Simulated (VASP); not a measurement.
## BH2F3: single point with PBE+D3(BJ)

BH2F3:

```
B F H
1.0
     7.98957    0.00000    0.00000
     0.00000    7.98957    0.00000
     0.00000    0.00000    7.98957
B F H
5 15 10
Cartesian
  0.5730 3.8855 3.7447
  4.6122 5.3588 2.9457
  4.5439 2.5400 7.6221
  8.1390 4.1439 -0.2818
  -0.5322 0.3919 6.0437
  1.7360 3.4352 3.3532
  -0.3226 3.7316 2.7650
  0.2389 4.6135 4.8223
  5.5102 6.1686 2.5491
  4.8642 4.2963 3.4783
  3.4692 5.7612 2.3235
  4.4561 1.4069 8.3200
  4.4233 3.7259 8.3980
  4.2625 2.8187 6.5198
  7.8769 5.3880 -0.7233
  7.1517 3.3115 -0.3259
  9.3476 3.7747 0.0817
  -1.0169 0.4338 7.1975
  -0.0999 1.4883 5.3965
  -0.0285 -0.6412 5.3347
  10.9048 8.3732 2.2838
  10.1868 8.7466 2.3343
  6.9471 1.5375 2.8387
  6.3285 1.1971 3.2621
  1.7199 8.5420 7.0799
  1.1301 8.4127 7.6346
  3.6203 5.6111 5.5414
  3.7821 5.8778 6.3401
  2.6187 1.5942 5.1501
  2.2432 1.6673 5.8839
```

```yaml
Program: VASP 6.6.1
Task: single point
Functional: PBE
Dispersion: D3(BJ)
Potentials_or_basis: VASP PAW PBE potentials, release 64 (B, F, H)
Cutoff: 520 eV
k_mesh: 1 × 1 × 1
Occupations: fermi-dirac, width 0.05 eV
Spin: no spin polarisation
Dipole_correction: no
Further_INCAR_settings: LREAL = Auto; ALGO = Normal; EDIFF = 1e-07; NBANDS = 86
```

| Property | Result |
| --- | --- |
| Pressure | 2.7 GPa |
| Largest force | 11.059 eV/Å |
| Dispersion energy per atom | -0.029 eV |

Forces on the atoms (eV/Å):
```
B    -0.974   0.920  -0.887
B    -3.121   3.891  -4.488
B    -0.217   1.052  11.006
B     0.522   1.965  -0.743
B     3.832  -0.245  -4.170
F     1.407  -0.205   1.078
F    -0.985   0.176   0.110
F     0.704  -0.939  -0.568
F     3.740   2.341  -0.012
F     0.553  -5.277   3.324
F    -1.212  -0.965   1.166
F     0.708  -0.178  -0.759
F     0.998  -1.258   0.381
F    -1.240   0.619 -10.415
F     0.421  -0.314   0.697
F    -1.307  -1.578   0.169
F     0.331  -0.058   0.176
F    -2.109  -0.325   2.715
F    -0.952   1.476   0.335
F    -1.236  -0.808   0.876
H    -1.456   0.727   0.094
H     1.415  -0.719  -0.064
H    -1.494  -0.860   0.927
H     1.343   0.704  -1.055
H    -1.197  -0.379   1.308
H     1.501   0.224  -0.921
H     0.397   0.755   2.222
H    -0.429  -0.728  -2.192
H    -0.853   0.141   1.578
H     0.908  -0.155  -1.886
```

Stress tensor (GPa, compression positive):
```
 2.30  1.21  1.49
 1.21  2.60 -1.87
 1.49 -1.87  3.14
```

Levels at points of the mesh, in eV from the Fermi level:
```tsv
k point	band 63	band 64	band 65	band 66	band 67	band 68
(0.00, 0.00, 0.00)	-1.64	-1.38	-1.33	5.98	6.57	6.67
```

Wall time 97 s on 1 thread of Intel(R) Xeon(R) Platinum 8259CL CPU @ 2.50GHz (Skylake/Cascade Lake) (shared host), peak memory 0.44 GiB.

Caveat: the k points lie up to 0.79 Å⁻¹ apart; the atoms stand as in a frame of molecular dynamics.
